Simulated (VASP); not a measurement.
Here is a VASP 6.6.1 calculation.

INCAR

```
PREC = Accurate
ENCUT = 520
EDIFF = 1E-7
ISMEAR = 0
SIGMA = 0.15
LREAL = F
LASPH = T
NELM = 80
ALGO = Normal
ISIF = 2
LWAVE = F
LCHARG = F
NBANDS = 17
```

File KPOINTS:

```
regular mesh
0
Gamma
  14 14 14
```

POSCAR

```
PbS
1.0
    3.6536590000      0.0000000000      0.0000000000
    0.0000000000      3.6536590000      0.0000000000
    0.0000000000      0.0000000000      3.9459517200
Pb S
1 1
Direct
    0.0000000000      0.0000000000      0.0000000000
    0.5000000000      0.5000000000      0.5000000000
```

Potentials or basis: VASP PAW LDA potentials, release 64 (Pb_d, S).

Run with:

```sh
$ cat potpaw_LDA.64/Pb_d/POTCAR potpaw_LDA.64/S/POTCAR > POTCAR
$ mpirun -np 1 vasp_std > vasp.out
```

Problem. Predict the pressure.

Solution. -8.0 GPa.

Problem. What does it give for the band gap on the k mesh?

Solution. Zero (bands 10 and 11 overlap by 0.59 eV).

Stress tensor (GPa, compression positive):
```
 -6.18   0.00   0.00
  0.00  -6.18   0.00
  0.00   0.00 -11.76
```

Caveat: the cell differs from its parent crystal (strain +0.000 along x and y, +0.080 along z); the stress differs along the axes, from -12 to -6 GPa; semilocal functionals underestimate gaps, and a narrow one can read as zero; spin-orbit coupling is left out, which moves the levels of the heavy elements.

Timing: the LDA single point behind this (2 atoms in its input) needed 83 s (wall time) on one MPI rank of Intel Xeon 6975P-C (Granite Rapids). The host was shared with other jobs, which can slow a run.
